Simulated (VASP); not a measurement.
A run of VASP 6.6.1 is set up as follows.

The input INCAR:

```
SYSTEM = SiC5
PREC = Accurate
ENCUT = 600
EDIFF = 1E-6
ISMEAR = 0
SIGMA = 0.2
LREAL = .FALSE.
LASPH = .TRUE.
NELM = 120
ALGO = Normal
ISIF = 2
LWAVE = .FALSE.
LCHARG = .TRUE.
GGA = PE
LELF = .TRUE.
LVHAR = .TRUE.
NBANDS = 21
GGA_COMPAT = .FALSE.
```

KPOINTS

```
regular mesh
0
G
  4 4 3
  0 0 0
```

The input POSCAR:

```
SiC5
1.0
    3.9301482727      0.0000000027      0.0000000000
   -1.9650741386      3.4036082435      0.0000000000
    0.0000000000      0.0000000000      4.0353550619
Si C
1 5
Direct
    0.0000000000      0.0000000000      0.0000000000
    0.3333333333      0.6666666667      0.6686546542
    0.6666666667      0.3333333333      0.6686546542
    0.6666666667      0.3333333333      0.3313453458
    0.3333333333      0.6666666667      0.3313453458
    0.0000000000      0.0000000000      0.5000000000
```

Potentials or basis: VASP PAW PBE potentials, release 64 (Si, C).

The run is started by

```sh
$ cat potpaw_PBE.64/Si/POTCAR potpaw_PBE.64/C/POTCAR > POTCAR
$ mpirun -np 1 vasp_std > vasp.out
```

(1) Estimate the largest force.

(2) Estimate the pressure.

Answers

(1) 0.139 eV/Å.

(2) 0.0 GPa.

Caveat: the k points lie up to 0.52 Å⁻¹ apart, too coarse for converged energies and pressures of a metal.

Run time: the PBE single point behind this (6 atoms in its input) needed 11 s of wall time on one MPI rank of Intel Xeon 8481C. The host was shared, so the time is rough.
